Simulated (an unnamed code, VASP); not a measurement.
Ti: VASP beside the unnamed code

```xyz
3
Lattice="4.4511 0.0000 0.0000 -2.2255 3.8547 0.0000 0.0000 0.0000 2.7704" Properties=species:S:1:pos:R:3 pbc="T T T"
Ti   -0.1970    0.0000    0.0000
Ti    0.0985    2.5698    1.1712
Ti    2.3240    1.2849    1.5992
```

Change from the starting cell: mode 4 frozen in at -0.214 Å and mode 5 at -0.197 Å (largest displacements).

Alike in both runs: task single point; functional LDA; k mesh 12 × 12 × 14; occupations gaussian, width 0.15 eV; no spin polarisation.

|  | VASP | unnamed code |
| --- | --- | --- |
| version | VASP 6.6.1 | unnamed code |
| potentials or method | VASP PAW LDA potentials, release 64 (Ti_sv) | scalar-relativistic, plane waves, PAW |
| plane-wave cutoff (eV) | 520 | 520 |
| valence electrons in the cell | 36 | 36 |

```csv
,VASP,unnamed code,unnamed code less VASP
gap on the k mesh at the Fermi level (eV),none,none,-
pressure (GPa),2.1,2.5,+0.44
"traceless stress, the component that is largest in VASP (GPa)",0.46,0.46,-0.001
rms of the force components (eV/Å),0.591,0.594,+0.0026
```

The unnamed code warns that its potentials were made for another functional, while VASP's fit it. LDA's correlation is that of Perdew and Zunger in VASP and of Perdew and Wang (1992) in the unnamed code. Atom by atom the forces differ by 0.003 eV/Å (rms over components). A gap of «none» marks a metal or a gap that the smearing closes.

Time and hardware:

- unnamed code: 75 s of wall time on 2 threads of an Arm Neoverse N1, started by `dft run input.yaml --threads 2 --pin off --max-ram 4096MiB --backend cpu --events-out ev --progress --plain --runs-dir out`.

Each time is that of a single run on a host shared with other jobs, which can slow it. A run may also have computed things that aren't shown. The unnamed code was a development build.
